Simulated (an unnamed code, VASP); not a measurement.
# Lu in VASP and in the unnamed code

```xyz
1
Lattice="3.1318 0.0000 0.0000 0.0000 3.1318 0.0000 0.0000 0.0000 3.1318" Properties=species:S:1:pos:R:3 pbc="T T T"
Lu    0.0000    0.0000    0.0000
```

Alike in both runs: task single point; functional r2SCAN; k mesh 11 × 11 × 11; occupations fermi-dirac, width 0.1 eV; no spin polarisation.

```csv
,VASP,unnamed code
version,VASP 6.6.1,unnamed code
potentials or method,"VASP PAW PBE potentials, release 64 (Lu)","plane waves (500 eV) with PAW, scalar-relativistic"
plane-wave cutoff (eV),520,500
valence electrons in the cell,25,25
```

The unnamed code gave:

```
pressure (GPa) : 1.4
```

Task: What did VASP give for the same quantities?

Result: Pressure (GPa): 1.6.

VASP's potentials were made for PBE, not for r2SCAN.

Spin-orbit coupling is off throughout.

Run times:

- unnamed code: 7.7 s of wall time on 1 thread of an Intel Xeon Platinum 8259CL (Skylake/Cascade Lake), started by `dft run input.yaml --threads 1 --pin off --max-ram 3584MiB --backend cpu --events-out ev --progress --plain --runs-dir out`.

Each time is that of a single run on a shared host, so it is rough. A run may also have computed things that aren't shown. The unnamed code was a development build.
